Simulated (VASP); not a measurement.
# CoSi2 (fluorite type) (Fm-3m) in VASP: notebook

The runs below take CoSi2 (fluorite type) through single point, relaxation of cell and atoms, with r2SCAN.

All numbers are computed with VASP 6.6.1; they aren't measurements. Logs are shortened: lines on timing, memory, paths and dates and some standing lists are left out, and cuts for length are marked.

### 1 The cell of the first run

Symmetry: Fm-3m, No. 225, cubic system. Conventional cell: a = 5.314 Å, b = 5.314 Å, c = 5.314 Å, α = 90.00°, β = 90.00°, γ = 90.00°. Co (site symmetry m-3m) has 8 Si at 2.30 Å within 3.0 Å. Si (site symmetry -43m) has 4 Co at 2.30 Å and 6 Si at 2.66 Å within 3.0 Å.

### 2 Single point, r2SCAN (12.51 Å³/atom)

File POSCAR:

```
CoSi2
1.0
    0.0000000000      2.6572039227      2.6572039227
    2.6572039227      0.0000000000      2.6572039227
    2.6572039227      2.6572039227      0.0000000000
Co Si
1 2
Direct
    0.0000000000      0.0000000000      0.0000000000
    0.2500000000      0.2500000000      0.2500000000
    0.7500000000      0.7500000000      0.7500000000
```

File INCAR.step1:

```
SYSTEM = CoSi2
  PREC = Accurate
  ENCUT = 520
  ISMEAR = -1
  SIGMA = 0.05
  LREAL = .False.
  LASPH = .True.
  NELM = 100
  NBANDS = 16
  GGA = PE
  ALGO = Normal
  EDIFF = 1E-4
  LWAVE = .True.
  LCHARG = .False.
```

File INCAR.step2:

```
SYSTEM = CoSi2
  PREC = Accurate
  ENCUT = 520
  EDIFF = 1E-6
  ISMEAR = -1
  SIGMA = 0.05
  LREAL = .False.
  LASPH = .True.
  NELM = 100
  ALGO = Normal
  ISIF = 2
  LWAVE = .False.
  LCHARG = .False.
  METAGGA = R2SCAN
  LMIXTAU = .True.
  NBANDS = 16
  ISTART = 1
```

File KPOINTS:

```
Automatic mesh
0
Gamma
  11 11 11
  0 0 0
```

Potentials or basis: VASP PAW PBE potentials, release 64 (Co, Si).

The run is started by

```console
> cat potpaw_PBE.64/Co/POTCAR potpaw_PBE.64/Si/POTCAR > POTCAR
> cp INCAR.step1 INCAR
> mpirun -np 1 vasp_std > vasp.out
> cp INCAR.step2 INCAR
> mpirun -np 1 vasp_std > vasp.out
```

OUTCAR:

```text
SYSTEM = CoSi2
   PREC = Accurate
   ENCUT = 520
   EDIFF = 1E-6
   ISMEAR = -1
   LREAL = .False.
   LASPH = .True.
   NELM = 100
   ISIF = 2
   METAGGA = R2SCAN
   ISTART = 1

 ion  position               nearest neighbor table
   1  0.000  0.000  0.000-   3 2.30   3 2.30   3 2.30   2 2.30   3 2.30   2 2.30   2 2.30   2 2.30

   2  0.250  0.250  0.250-   1 2.30   1 2.30   1 2.30   1 2.30   3 2.66   3 2.66   3 2.66   3 2.66
                             3 2.66   3 2.66
   3  0.750  0.750  0.750-   1 2.30   1 2.30   1 2.30   1 2.30   2 2.66   2 2.66   2 2.66   2 2.66
                             2 2.66   2 2.66

  LATTYP: Found a face centered cubic cell.
 ALAT       =     5.3144078454

  Lattice vectors:

 A1 = (   0.0000000000,   2.6572039227,   2.6572039227)
 A2 = (   2.6572039227,   0.0000000000,   2.6572039227)
 A3 = (   2.6572039227,   2.6572039227,   0.0000000000)

Analysis of symmetry for initial positions (statically):
=====================================================================
 Subroutine PRICEL returns:
 Original cell was already a primitive cell.

 Routine SETGRP: Setting up the symmetry group for a
 face centered cubic supercell.

 Subroutine GETGRP returns: Found 48 space group operations
 (whereof 48 operations were pure point group operations)
 out of a pool of 48 trial point group operations.

The static configuration has the point symmetry O_h .

Analysis of symmetry for dynamics (positions and initial velocities):
=====================================================================
 Subroutine PRICEL returns:
 Original cell was already a primitive cell.

 Routine SETGRP: Setting up the symmetry group for a
 face centered cubic supercell.

 Subroutine GETGRP returns: Found 48 space group operations
 (whereof 48 operations were pure point group operations)
 out of a pool of 48 trial point group operations.

The dynamic configuration has the point symmetry O_h .

 Subroutine INISYM returns: Found 48 space group operations
 (whereof 48 operations are pure point group operations),
 and found     1 'primitive' translations

----------------------------------------------------------------------------------------

                                     Primitive cell

  volume of cell :      37.5236

  direct lattice vectors                    reciprocal lattice vectors
     0.000000000  2.657203923  2.657203923    -0.188167719  0.188167719  0.188167719
     2.657203923  0.000000000  2.657203923     0.188167719 -0.188167719  0.188167719
     2.657203923  2.657203923  0.000000000     0.188167719  0.188167719 -0.188167719

  length of vectors
     3.757853825  3.757853825  3.757853825     0.325916049  0.325916049  0.325916049

  position of ions in fractional coordinates (direct lattice)
     0.000000000  0.000000000  0.000000000
     0.250000000  0.250000000  0.250000000
     0.750000000  0.750000000  0.750000000

  ion indices of the primitive-cell ions
   primitive index   ion index
                 1           1
                 2           2
                 3           3

----------------------------------------------------------------------------------------

 KPOINTS: Automatic mesh

Automatic generation of k-mesh.
 Grid dimensions read from file:
 generate k-points for:   11   11   11

 Generating k-lattice:

  Cartesian coordinates                     Fractional coordinates (reciprocal lattice)
    -0.017106156  0.017106156  0.017106156     0.090909091  0.000000000  0.000000000
     0.017106156 -0.017106156  0.017106156     0.000000000  0.090909091  0.000000000
     0.017106156  0.017106156 -0.017106156     0.000000000  0.000000000  0.090909091

  Length of vectors
     0.029628732  0.029628732  0.029628732

  Shift w.r.t. Gamma in fractional coordinates (k-lattice)
     0.000000000  0.000000000  0.000000000

 Subroutine IBZKPT returns following result:
 ===========================================

 Found     56 irreducible k-points:

 Following reciprocal coordinates:
            Coordinates               Weight
  0.000000  0.000000  0.000000      1.000000
  0.090909  0.000000  0.000000      8.000000
  0.181818  0.000000  0.000000      8.000000
  0.272727  0.000000  0.000000      8.000000
  0.363636  0.000000  0.000000      8.000000
  0.454545  0.000000  0.000000      8.000000
[... 16 lines left out ...]
 -0.272727  0.181818  0.000000     24.000000
 -0.181818  0.181818  0.000000     12.000000
 [... further k-points ...]
   k-points           NKPTS =     56   k-points in BZ     NKDIM =     56   number of bands    NBANDS=     16
   number of dos      NEDOS =    301   number of ions     NIONS =      3
   total plane-waves  NPLWV =  21952
   dimension x,y,z NGX =    28 NGY =   28 NGZ =   28
   dimension x,y,z NGXF=    56 NGYF=   56 NGZF=   56
   ions per type =               1   2
   NGX,Y,Z   is equivalent  to a cutoff of  12.39, 12.39, 12.39 a.u.
   NGXF,Y,Z  is equivalent  to a cutoff of  24.77, 24.77, 24.77 a.u.
 SYSTEM =  CoSi2
   PREC   = accura    normal or accurate (medium, high low for compatibility)
   ISTART =      1    job   : 0-new  1-cont  2-samecut
   ICHARG =      0    charge: 1-file 2-atom 10-const
   ISPIN  =      1    spin polarized calculation?
   LNONCOLLINEAR =      F non collinear calculations
   LSORBIT =      F    spin-orbit coupling
   LASPH  =      T    aspherical Exc in radial PAW
   ENCUT  =  520.0 eV  38.22 Ry    6.18 a.u.   6.99  6.99  6.99*2*pi/ulx,y,z
   NELM   =    100;   NELMIN=  2; NELMDL=  0     # of ELM steps
   EDIFF  = 0.1E-05   stopping-criterion for ELM
   LREAL  =      F    real-space projection
[... 7 lines left out ...]
   TEBEG  =    0.0;   TEEND  =   0.0 temperature during run
   PSTRESS=    0.0 pullay stress
   NELECT =      17.0000    total number of electrons
   NUPDOWN=      -1.0000    fix difference up-down
   EMIN   =  10.00;   EMAX   =-10.00  energy-range for DOS
   EFERMI =   0.00;   METHOD = LEGACY
   ISMEAR =    -1;   SIGMA  =   0.05  broadening in eV -4-tet -1-fermi 0-gaus
   EFERMI_NEDOS =   21; number of points for ismear=-14 and -15
   IALGO  =     38    algorithm
   IMIX   =      4    mixing-type and parameters
     AMIX     =   0.40;   BMIX     =  1.00
     AMIX_MAG =   1.60;   BMIX_MAG =  1.00
  volume/ion in A,a.u.               =      12.51        84.41
  Fermi-wavevector in a.u.,A,eV,Ry     =   1.257350  2.376047 21.509852  1.580930
  Thomas-Fermi vector in A             =   2.391013
   LORBIT       =      0    0 simple, 1 ext, 2 COOP (PROOUT), +10 PAW based schemes
   METAGGA = R2SCAN    functional components
   LHFCALC =     F    Hartree Fock is set to
   AEXX    =    0.0000 exact exchange contribution
   IVDW    =     0    specifies the selected vdW correction
   LEPSILON=     F    determine dielectric tensor
   LRPA    =     F    only Hartree local field effects (RPA)
 non-spin polarized calculation
  energy-cutoff  :      520.00
  volume of cell :       37.52
 maximum number of plane-waves:      1026
   NGX = 13   NGY = 13   NGZ = 13

 number of electron      17.0000005 magnetization

 Free energy of the ion-electron system (eV)
  ---------------------------------------------------
  ext. energy  EPLUGINS =         0.00000000
  ---------------------------------------------------
  free energy    TOTEN  =       -32.01409692 eV

  energy without entropy =      -32.00653919  energy(sigma->0) =      -32.01031805

 E-fermi :  10.3170     XC(G=0): -12.6595

 val. band max:       10.2823304812   @ k =   0.2727   0.1818   0.0000
 cond. band min:      10.3402332687   @ k =   0.3636   0.1818   0.0000
 fundamental gap:      0.0579027875
 Fermi energy:        10.3169831048

 k-point     1 :       0.0000    0.0000    0.0000
  band No.  band energies     occupation
      1      -3.6583      2.00000
      2       5.9491      2.00000
      3       5.9491      2.00000
      4       5.9491      2.00000
      5       8.2200      2.00000
      6       8.2200      2.00000
[... 8 lines left out ...]
     15      16.5723      0.00000
     16      16.5723      0.00000

 k-point     2 :       0.0909    0.0000    0.0000
  band No.  band energies     occupation
      1      -3.5236      2.00000
      2       5.6430      2.00000
      3       5.9974      2.00000
      4       5.9974      2.00000
      5       8.1811      2.00000
      6       8.1811      2.00000
[... 8 lines left out ...]
     15      16.1049      0.00000
     16      16.3474      0.00000

 k-point     3 :       0.1818    0.0000    0.0000
  band No.  band energies     occupation
      1      -3.1227      2.00000
      2       4.8158      2.00000
      3       6.1273      2.00000
      4       6.1273      2.00000
      5       8.1030      2.00000
      6       8.1030      2.00000
[... 8 lines left out ...]
     15      16.4614      0.00000
     16      17.4013      0.00000

 k-point     4 :       0.2727    0.0000    0.0000
  band No.  band energies     occupation
      1      -2.4653      2.00000
      2       3.6356      2.00000
      3       6.2901      2.00000
      4       6.2901      2.00000
      5       8.0851      2.00000
      6       8.0851      2.00000
[... 8 lines left out ...]
     15      17.8036      0.00000
     16      18.8610      0.00000
[... 324 lines left out ...]
 k-point    22 :      -0.3636    0.1818    0.0000
  band No.  band energies     occupation
      1      -0.4220      2.00000
      2       1.6778      2.00000
      3       5.2830      2.00000
      4       6.7590      2.00000
      5       7.3593      2.00000
      6       7.7948      2.00000
[... 8 lines left out ...]
     15      19.6808      0.00000
     16      20.4770      0.00000

 k-point    23 :      -0.2727    0.1818    0.0000
  band No.  band energies     occupation
      1      -1.4381      2.00000
      2       2.8823      2.00000
      3       5.2855      2.00000
      4       6.8802      2.00000
      5       7.4585      2.00000
      6       7.9694      2.00000
[... 8 lines left out ...]
     15      18.3747      0.00000
     16      21.5537      0.00000

 k-point    24 :      -0.1818    0.1818    0.0000
  band No.  band energies     occupation
      1      -2.2468      2.00000
      2       3.8280      2.00000
      3       5.5485      2.00000
      4       6.6523      2.00000
      5       7.5699      2.00000
      6       8.3649      2.00000
[... 8 lines left out ...]
     15      18.0705      0.00000
     16      20.8810      0.00000

 [... further k-points ...]

------------------------ aborting loop because EDIFF is reached ----------------------------------------

  FORCE on cell =-STRESS in cart. coord.  units (eV):
  Direction    XX          YY          ZZ          XY          YZ          ZX
  --------------------------------------------------------------------------------------
  -------------------------------------------------------------------------------------
  Total       -0.0156731     -0.0156731     -0.0156731     -0.0000000     -0.0000000      0.0000000
  in kB       -0.6692079     -0.6692079     -0.6692079     -0.0000000     -0.0000000      0.0000000
  external PRESSURE =      -0.6692079 kB  Pullay stress =       0.0000000 kB

 VOLUME and BASIS-vectors are now :
 -----------------------------------------------------------------------------
  energy-cutoff  :      520.00
  volume of cell :       37.52
      direct lattice vectors                 reciprocal lattice vectors
     0.000000000  2.657203923  2.657203923    -0.188167719  0.188167719  0.188167719
     2.657203923  0.000000000  2.657203923     0.188167719 -0.188167719  0.188167719
     2.657203923  2.657203923  0.000000000     0.188167719  0.188167719 -0.188167719

 POSITION                                       TOTAL-FORCE (eV/Angst)
 -----------------------------------------------------------------------------------
      0.00000      0.00000      0.00000         0.000000     -0.000000     -0.000000
      1.32860      1.32860      1.32860         0.000000     -0.000000     -0.000000
      3.98581      3.98581      3.98581        -0.000000      0.000000      0.000000
 -----------------------------------------------------------------------------------
    total drift:                               -0.000000     -0.000000      0.000000

  FREE ENERGIE OF THE ION-ELECTRON SYSTEM (eV)
  ---------------------------------------------------
  free  energy   TOTEN  =       -32.0140969197 eV

  energy  without entropy=      -32.0065391895  energy(sigma->0) =      -32.01031805
```

Run time: 3.3 min. Hardware: 1 thread of Intel Xeon 8259CL, shared host; peak memory 0.18 GiB.

Results:

```
Free energy            : -32.0141 eV
Pressure               : -0.1 GPa
Band gap on the k mesh : zero (an odd number of electrons rules out a gap without spin polarisation)
```

Caveat: the PAW data sets were made with another functional, which shifts forces and pressure a little; the run has no spin polarisation.

### 3 Relaxation of cell and atoms, r2SCAN

This run uses another cell than the first one, of 12.36 Å³/atom.

File POSCAR:

```
CoSi2
1.0
    0.0000000000      2.6470344660      2.6470344660
    2.6470344660      0.0000000000      2.6470344660
    2.6470344660      2.6470344660      0.0000000000
Co Si
1 2
Direct
    0.0000000000      0.0000000000      0.0000000000
    0.2500000000      0.2500000000      0.2500000000
    0.7500000000      0.7500000000      0.7500000000
```

File INCAR.step1:

```
  PREC = Accurate
  ENCUT = 600
  ISMEAR = -1
  SIGMA = 0.05
  LREAL = F
  LASPH = T
  NELM = 100
  GGA = PE
  ALGO = Normal
  EDIFF = 1E-4
  LWAVE = T
  LCHARG = F
```

File INCAR.step2:

```
  PREC = Accurate
  ENCUT = 600
  EDIFF = 1E-6
  ISMEAR = -1
  SIGMA = 0.05
  LREAL = F
  LASPH = T
  NELM = 100
  ALGO = Normal
  ISIF = 3
  LWAVE = F
  LCHARG = F
  METAGGA = R2SCAN
  LMIXTAU = T
  IBRION = 2
  NSW = 60
  EDIFFG = -0.005
  ISTART = 1
```

File KPOINTS:

```
regular mesh
0
Gamma
  11 11 11
```

Potentials or basis: VASP PAW PBE potentials, release 64 (Co, Si).

The run is started by

```console
> cat potpaw_PBE.64/Co/POTCAR potpaw_PBE.64/Si/POTCAR > POTCAR
> cp INCAR.step1 INCAR
> mpirun -np 1 vasp_std > vasp.out
> cp INCAR.step2 INCAR
> mpirun -np 1 vasp_std > vasp.out
```

Wall time 9.2 min (1 thread of Intel Xeon 8259CL, shared host); peak memory 0.2 GiB.

Results (log left out):

* Free energy: -32.0139 eV
* Relaxed volume: 12.50 Å³/atom
* Relaxed cell: a = 3.757 Å, b = 3.757 Å, c = 3.757 Å, α = 60.00°, β = 60.00°, γ = 60.00°
* Space group after relaxing (to 0.1 Å): Fm-3m (No. 225)
* Energy gained by relaxing: 0.9 meV/atom
* Ionic steps: 3
* Pressure after relaxing: 0.0 GPa
* Band gap on the k mesh: zero (an odd number of electrons rules out a gap without spin polarisation)

Step by step:
| step | energy change (eV) | largest force (eV/Å) | pressure (GPa) | volume (Å³) |
| --- | --- | --- | --- | --- |
| 1 | 0.0000 | 0.0000 | 2.23 | 37.09 |
| 2 | 0.0017 | 0.0000 | -2.69 | 38.03 |
| 3 | -0.0028 | 0.0000 | 0.01 | 37.50 |

Final structure:
```
Co Si
1.0
     0.00000    2.65664    2.65664
     2.65664    0.00000    2.65664
     2.65664    2.65664    0.00000
Co Si
1 2
Direct
  0.00000 0.00000 0.00000
  0.25000 0.25000 0.25000
  0.75000 0.75000 0.75000
```

Levels at points of the mesh, in eV from the Fermi level:
| k point | band 6 | band 7 | band 8 | band 9 | band 10 | band 11 | band 12 |
| --- | --- | --- | --- | --- | --- | --- | --- |
| (0.00, 0.00, 0.00) | -2.10 | 1.51 | 3.60 | 3.60 | 3.72 | 3.72 | 3.72 |

Caveat: the PAW data sets were made with another functional, which shifts forces and pressure a little; the run has no spin polarisation.

The gap in the log of VASP goes by the Fermi energy; the results here count the filled bands.